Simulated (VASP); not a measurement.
Here is a VASP 6.6.1 calculation.

File INCAR:

```
SYSTEM = AlN
ALGO = Normal
EDIFF = 1E-6
ENCUT = 520
ISIF = 2
ISMEAR = 0
LASPH = .TRUE.
LCHARG = .TRUE.
LELF = .TRUE.
LREAL = .FALSE.
LVHAR = .TRUE.
LWAVE = .FALSE.
NBANDS = 16
NELM = 60
PREC = Accurate
SIGMA = 0.01
```

The input KPOINTS:

```
k-points
0
G
  6 6 2
  0 0 0
```

The input POSCAR:

```
AlN
1.0
    3.1066937622      0.0000000000      0.0000000000
   -1.5533468811      2.6904757198      0.0000000000
    0.0000000000      0.0000000000      4.9785915530
Al N
2 2
Direct
    0.3333333333      0.6666666667     -0.0032954729
    0.6666666667      0.3333333333      0.4967045271
    0.3333333333      0.6666666667      0.3782954729
    0.6666666667      0.3333333333      0.8782954729
```

Potentials or basis: VASP PAW LDA potentials, release 64 (Al, N).

Run with:

```sh
$ cat potpaw_LDA.64/Al/POTCAR potpaw_LDA.64/N/POTCAR > POTCAR
$ mpirun -np 1 vasp_std > vasp.out
```

(1) Predict the largest force.

(2) Estimate the band gap on the k mesh.

## Answers

(1) 0.004 eV/Å.

(2) 4.27 eV, direct.

Caveat: the k points lie up to 0.63 Å⁻¹ apart.

The LDA single point behind this (4 atoms in its input) took 9.4 s on one MPI rank of Intel Xeon Platinum 8488C (Sapphire Rapids). The host was shared, so the time is rough.
